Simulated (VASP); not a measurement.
Al6N, 7 atoms in the cell. It takes space group Pm-3m (No. 221, cubic). The conventional cell has a = 4.549 Å, b = 4.549 Å, c = 4.549 Å, α = 90.00°, β = 90.00°, γ = 90.00°. Al (site symmetry 4mm) has 5 Al at 1.81 to 1.94 Å within 2.4 Å. N (site symmetry m-3m) has 24 Al at 3.34 Å and 6 N at 4.55 Å within 4.6 Å. The cell was generated, and may not be a known phase.

| Property | Result |
| --- | --- |
| Program | VASP 6.6.1 |
| Task | relaxation of cell and atoms |
| Functional | PBE |
| Potentials or basis | VASP PAW PBE potentials, release 64 (Al, N) |
| Cutoff | 600 eV |
| k mesh | 4 × 4 × 4 |
| Occupations | gaussian, width 0.2 eV |
| Spin | no spin polarisation |
| Dipole correction | no |
| Further INCAR settings | ALGO = Normal; EDIFF = 1e-07; IBRION = 2; EDIFFG = -0.08; NSW = 36; ISIF = 3 |

Potentials or basis: VASP PAW PBE potentials, release 64 (Al, N).

Launch:

```console
$ cat potpaw_PBE.64/Al/POTCAR potpaw_PBE.64/N/POTCAR > POTCAR
$ mpirun -np 1 vasp_std > vasp.out
```

Hardware: 1 thread of Intel Xeon 8481C (shared host).

Q: How long does it take, and how much memory?

A: Wall time 12 min on 1 thread of Intel Xeon 8481C, on a shared host, peak memory 0.21 GiB. Counts: scf iterations 508, k points 10, ion steps 25.
